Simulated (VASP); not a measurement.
# SnTe in VASP: settings compared

SnTe is run at these levels: HSE06, PBE; tasks: single point.

Program: VASP 6.6.1. These are calculated values, not measurements. Logs are shortened: lines on timing, memory, paths and dates and some standing lists are left out, and cuts for length are marked.

## (1) The cell of the first run

Symmetry: R-3m, No. 166, trigonal system. Conventional cell: a = 4.533 Å, b = 4.533 Å, c = 10.988 Å, α = 90.00°, β = 90.00°, γ = 120.00°. Sn (site symmetry -3m) has 6 Te at 3.19 Å within 4.2 Å. Within 4.2 Å of Te (site symmetry -3m) lie 6 Sn at 3.19 Å.

## (2) Single point, HSE06 (epitaxial 111 strain +0.5%)

File POSCAR:

```
SnTe
1.0
   -0.0222444150      3.1830325813      3.1830325813
    3.1830325813     -0.0222444150      3.1830325813
    3.1830325813      3.1830325813     -0.0222444150
Sn Te
1 1
Direct
    0.0000000000      0.0000000000      0.0000000000
    0.5000000000      0.5000000000      0.5000000000
```

File INCAR.step1:

```
ALGO = Normal
EDIFF = 1E-5
ENCUT = 520
GGA = PE
ISIF = 2
ISMEAR = -1
KPAR = 2
LASPH = T
LCHARG = F
LREAL = F
LWAVE = T
NBANDS = 17
NELM = 80
PREC = Accurate
SIGMA = 0.02
```

File INCAR.step2:

```
ALGO = Normal
EDIFF = 1E-6
ENCUT = 520
GGA = PE
HFSCREEN = 0.2079
ISIF = 2
ISMEAR = -1
ISTART = 1
KPAR = 2
LASPH = T
LCHARG = F
LHFCALC = T
LREAL = F
LWAVE = F
NBANDS = 17
NELM = 80
PREC = Accurate
PRECFOCK = Normal
SIGMA = 0.02
```

File KPOINTS:

```
k-points
0
Gamma
  6 6 6
```

Potentials or basis: VASP PAW PBE potentials, release 64 (Sn_d, Te).

Launch:

```bash
> cat potpaw_PBE.64/Sn_d/POTCAR potpaw_PBE.64/Te/POTCAR > POTCAR
> cp INCAR.step1 INCAR
> mpirun -np 2 vasp_std > vasp.out
> cp INCAR.step2 INCAR
> mpirun -np 2 vasp_std > vasp.out
```

OUTCAR:

```text
EDIFF = 1E-6
   ENCUT = 520
   GGA = PE
   HFSCREEN = 0.2079
   ISIF = 2
   ISMEAR = -1
   ISTART = 1
   LASPH = T
   LHFCALC = T
   LREAL = F
   NELM = 80
   PREC = Accurate
   PRECFOCK = Normal

 ion  position               nearest neighbor table
   1  0.000  0.000  0.000-   2 3.19   2 3.19   2 3.19   2 3.19   2 3.19   2 3.19
   2  0.500  0.500  0.500-   1 3.19   1 3.19   1 3.19   1 3.19   1 3.19   1 3.19

  LATTYP: Found a trigonal (rhomboedric) cell.
 ALAT       =     4.5015428068
 COS(alpha) =     0.4929995268

  Lattice vectors:

 A1 = (  -0.0222444150,   3.1830325813,   3.1830325813)
 A2 = (   3.1830325813,  -0.0222444150,   3.1830325813)
 A3 = (   3.1830325813,   3.1830325813,  -0.0222444150)

Analysis of symmetry for initial positions (statically):
=====================================================================
 Subroutine PRICEL returns:
 Original cell was already a primitive cell.

 Routine SETGRP: Setting up the symmetry group for a
 trigonal (rhombohedral) supercell.

 Subroutine GETGRP returns: Found 12 space group operations
 (whereof 12 operations were pure point group operations)
 out of a pool of 12 trial point group operations.

The static configuration has the point symmetry D_3d.

Analysis of symmetry for dynamics (positions and initial velocities):
=====================================================================
 Subroutine PRICEL returns:
 Original cell was already a primitive cell.

 Routine SETGRP: Setting up the symmetry group for a
 trigonal (rhombohedral) supercell.

 Subroutine GETGRP returns: Found 12 space group operations
 (whereof 12 operations were pure point group operations)
 out of a pool of 12 trial point group operations.

The dynamic configuration has the point symmetry D_3d.

 Subroutine INISYM returns: Found 12 space group operations
 (whereof 12 operations are pure point group operations),
 and found     1 'primitive' translations

----------------------------------------------------------------------------------------

                                     Primitive cell

  volume of cell :      65.1751

  direct lattice vectors                    reciprocal lattice vectors
    -0.022244415  3.183032581  3.183032581    -0.155445774  0.156539742  0.156539742
     3.183032581 -0.022244415  3.183032581     0.156539742 -0.155445774  0.156539742
     3.183032581  3.183032581 -0.022244415     0.156539742  0.156539742 -0.155445774

  length of vectors
     4.501542807  4.501542807  4.501542807     0.270504659  0.270504659  0.270504659

  position of ions in fractional coordinates (direct lattice)
     0.000000000  0.000000000  0.000000000
     0.500000000  0.500000000  0.500000000

  ion indices of the primitive-cell ions
   primitive index   ion index
                 1           1
                 2           2

----------------------------------------------------------------------------------------

 KPOINTS: k-points

Automatic generation of k-mesh.
 Grid dimensions read from file:
 generate k-points for:    6    6    6

 Generating k-lattice:

  Cartesian coordinates                     Fractional coordinates (reciprocal lattice)
    -0.025907629  0.026089957  0.026089957     0.166666667 -0.000000000 -0.000000000
     0.026089957 -0.025907629  0.026089957    -0.000000000  0.166666667 -0.000000000
     0.026089957  0.026089957 -0.025907629    -0.000000000 -0.000000000  0.166666667

  Length of vectors
     0.045084110  0.045084110  0.045084110

  Shift w.r.t. Gamma in fractional coordinates (k-lattice)
     0.000000000  0.000000000  0.000000000

 Subroutine IBZKPT returns following result:
 ===========================================

 Found     32 irreducible k-points:

 Following reciprocal coordinates:
            Coordinates               Weight
  0.000000  0.000000  0.000000      1.000000
  0.166667  0.000000  0.000000      6.000000
  0.333333  0.000000 -0.000000      6.000000
  0.500000 -0.000000 -0.000000      3.000000
  0.166667  0.166667  0.000000      6.000000
  0.333333  0.166667  0.000000     12.000000
[... 16 lines left out ...]
  0.500000  0.500000  0.166667      6.000000
 -0.333333  0.500000  0.166667     12.000000
 [... further k-points ...]
   k-points           NKPTS =     32   k-points in BZ     NKDIM =    216   number of bands    NBANDS=     17
   number of dos      NEDOS =    301   number of ions     NIONS =      2
   total plane-waves  NPLWV =  46656
   dimension x,y,z NGX =    36 NGY =   36 NGZ =   36
   dimension x,y,z NGXF=    72 NGYF=   72 NGZF=   72
   ions per type =               1   1
   NGX,Y,Z   is equivalent  to a cutoff of  13.30, 13.30, 13.30 a.u.
   NGXF,Y,Z  is equivalent  to a cutoff of  26.59, 26.59, 26.59 a.u.
 SYSTEM =  unknown system
   PREC   = accura    normal or accurate (medium, high low for compatibility)
   ISTART =      1    job   : 0-new  1-cont  2-samecut
   ICHARG =      0    charge: 1-file 2-atom 10-const
   ISPIN  =      1    spin polarized calculation?
   LNONCOLLINEAR =      F non collinear calculations
   LSORBIT =      F    spin-orbit coupling
   LASPH  =      T    aspherical Exc in radial PAW
   ENCUT  =  520.0 eV  38.22 Ry    6.18 a.u.   8.37  8.37  8.37*2*pi/ulx,y,z
   NELM   =     80;   NELMIN=  2; NELMDL=  0     # of ELM steps
   EDIFF  = 0.1E-05   stopping-criterion for ELM
   LREAL  =      F    real-space projection
   EDIFFG = 0.1E-04   stopping-criterion for IOM
   NSW    =      0    number of steps for IOM
   IBRION =     -1    ionic relax: 0-MD 1-quasi-New 2-CG
   NFREE  =      0    steps in history (QN), initial steepest desc. (CG)
   ISIF   =      2    stress and relaxation
   ISYM   =      3    0-nonsym 1-usesym 2-fastsym
   POTIM  = 0.5000    time-step for ionic-motion
   TEBEG  =    0.0;   TEEND  =   0.0 temperature during run
   PSTRESS=    0.0 pullay stress
   NELECT =      20.0000    total number of electrons
   NUPDOWN=      -1.0000    fix difference up-down
   EMIN   =  10.00;   EMAX   =-10.00  energy-range for DOS
   EFERMI =   0.00;   METHOD = LEGACY
   ISMEAR =    -1;   SIGMA  =   0.02  broadening in eV -4-tet -1-fermi 0-gaus
   EFERMI_NEDOS =   21; number of points for ismear=-14 and -15
   IALGO  =     38    algorithm
   IMIX   =      1    mixing-type and parameters
     AMIX     =   0.40;   BMIX     =  1.00
     AMIX_MAG =   1.60;   BMIX_MAG =  1.00
  volume/ion in A,a.u.               =      32.59       219.91
  Fermi-wavevector in a.u.,A,eV,Ry     =   1.104225  2.086682 16.589751  1.219312
  Thomas-Fermi vector in A             =   2.240694
   LORBIT       =      0    0 simple, 1 ext, 2 COOP (PROOUT), +10 PAW based schemes
   GGA     = PE    functional components
   LHFCALC =     T    Hartree Fock is set to
   PRECFOCK=normal    Normal, Fast or Accurate (Low or Medium for compatibility)
   ENCUT4O =  -1.0   cutoff for four orbital integrals eV
   NKREDX  =     1    reduce k-point grid by
   NKREDY  =     1    reduce k-point grid by
   NKREDZ  =     1    reduce k-point grid by
   AEXX    =    0.2500 exact exchange contribution
   HFSCREEN=    0.2079 screening length (either q_TF or 0.3 A-1)
   HFSCREENC=   0.2079 screening length for correlation (either q_TF or 0.3 A-1)
   ENCUTFOCK=  -1.0 apply spherical cutoff to Coloumb kernel
   IVDW    =     0    specifies the selected vdW correction
   LEPSILON=     F    determine dielectric tensor
   LRPA    =     F    only Hartree local field effects (RPA)
 non-spin polarized calculation
  energy-cutoff  :      520.00
  volume of cell :       65.18
 maximum number of plane-waves:      1795
 NGX is ok and might be reduce to    36

 number of electron      20.0000003 magnetization

 Free energy of the ion-electron system (eV)
  ---------------------------------------------------
  ext. energy  EPLUGINS =         0.00000000
  ---------------------------------------------------
  free energy    TOTEN  =        -9.02850110 eV

  energy without entropy =       -9.02841136  energy(sigma->0) =       -9.02845623

 E-fermi :   6.4464     XC(G=0):  -7.7758

 val. band max:        6.3654128778   @ k =   0.5000  -0.0000  -0.0000
 cond. band min:       6.5064285094   @ k =   0.5000   0.5000   0.5000
 fundamental gap:      0.1410156316
 Fermi energy:         6.4464259443

 k-point     1 :       0.0000    0.0000    0.0000
  band No.  band energies     occupation
      1     -17.9487      2.00000
      2     -17.9487      2.00000
      3     -17.9398      2.00000
      4     -17.9392      2.00000
      5     -17.9392      2.00000
      6      -7.5828      2.00000
[... 9 lines left out ...]
     16      11.6710      0.00000
     17      13.6777      0.00000

 k-point     2 :       0.1667    0.0000    0.0000
  band No.  band energies     occupation
      1     -17.9499      2.00000
      2     -17.9497      2.00000
      3     -17.9390      2.00000
      4     -17.9384      2.00000
      5     -17.9379      2.00000
      6      -7.3400      2.00000
[... 9 lines left out ...]
     16      12.2367      0.00000
     17      15.3161      0.00000

 k-point     3 :       0.3333    0.0000   -0.0000
  band No.  band energies     occupation
      1     -17.9527      2.00000
      2     -17.9522      2.00000
      3     -17.9383      2.00000
      4     -17.9356      2.00000
      5     -17.9351      2.00000
      6      -6.7100      2.00000
[... 9 lines left out ...]
     16      13.8178      0.00000
     17      17.5264      0.00000

 k-point     4 :       0.5000   -0.0000   -0.0000
  band No.  band energies     occupation
      1     -17.9541      2.00000
      2     -17.9535      2.00000
      3     -17.9380      2.00000
      4     -17.9341      2.00000
      5     -17.9336      2.00000
      6      -6.2458      2.00000
[... 9 lines left out ...]
     16      15.7222      0.00000
     17      15.9370      0.00000
[... 343 lines left out ...]
      1     -17.9577      2.00000
      2     -17.9493      2.00000
      3     -17.9390      2.00000
      4     -17.9342      2.00000
      5     -17.9328      2.00000
      6      -6.2702      2.00000
[... 9 lines left out ...]
     16      15.3663      0.00000
     17      15.8853      0.00000

 k-point    23 :       0.5000    0.5000    0.1667
  band No.  band energies     occupation
      1     -17.9613      2.00000
      2     -17.9468      2.00000
      3     -17.9409      2.00000
      4     -17.9322      2.00000
      5     -17.9311      2.00000
      6      -6.0227      2.00000
[... 9 lines left out ...]
     16      16.5669      0.00000
     17      17.1145      0.00000

 k-point    24 :      -0.3333    0.5000    0.1667
  band No.  band energies     occupation
      1     -17.9608      2.00000
      2     -17.9479      2.00000
      3     -17.9396      2.00000
      4     -17.9335      2.00000
      5     -17.9303      2.00000
      6      -5.8646      2.00000
[... 9 lines left out ...]
     16      16.9066      0.00000
     17      18.1854      0.00000

 [... further k-points ...]

------------------------ aborting loop because EDIFF is reached ----------------------------------------

  FORCE on cell =-STRESS in cart. coord.  units (eV):
  Direction    XX          YY          ZZ          XY          YZ          ZX
  --------------------------------------------------------------------------------------
  -------------------------------------------------------------------------------------
  Total       -0.2880381     -0.2880381     -0.2880381      0.0494842      0.0494842      0.0494842
  in kB       -7.0807382     -7.0807382     -7.0807382      1.2164519      1.2164519      1.2164519
  external PRESSURE =      -7.0807382 kB  Pullay stress =       0.0000000 kB

 VOLUME and BASIS-vectors are now :
 -----------------------------------------------------------------------------
  energy-cutoff  :      520.00
  volume of cell :       65.18
      direct lattice vectors                 reciprocal lattice vectors
    -0.022244415  3.183032581  3.183032581    -0.155445774  0.156539742  0.156539742
     3.183032581 -0.022244415  3.183032581     0.156539742 -0.155445774  0.156539742
     3.183032581  3.183032581 -0.022244415     0.156539742  0.156539742 -0.155445774

 POSITION                                       TOTAL-FORCE (eV/Angst)
 -----------------------------------------------------------------------------------
      0.00000      0.00000      0.00000        -0.000000     -0.000000     -0.000000
      3.17191      3.17191      3.17191         0.000000      0.000000      0.000000
 -----------------------------------------------------------------------------------
    total drift:                               -0.000001     -0.000001      0.000000

  FREE ENERGIE OF THE ION-ELECTRON SYSTEM (eV)
  ---------------------------------------------------
  free  energy   TOTEN  =        -9.0285010997 eV

  energy  without entropy=       -9.0284113581  energy(sigma->0) =       -9.02845623
```

Wall time 65 min (2 MPI ranks of Intel Xeon Platinum 8488C (Sapphire Rapids), shared host); peak memory 0.35 GiB.

Results:

| Property | Result |
| --- | --- |
| Free energy | -9.0285 eV |
| Pressure | -0.7 GPa |
| Band gap on the k mesh | 0.14 eV (least direct gap 0.21 eV) |

Caveat: the cell differs from its parent crystal (epitaxial 111 strain +0.5%); the PAW data sets were made with another functional, which shifts forces and pressure a little; spin-orbit coupling is left out, which moves the levels of the heavy elements. A k mesh can miss the band edges.

(Continued in part 2 of 2.)

The gap in the log of VASP goes by the Fermi energy; the results here count the filled bands.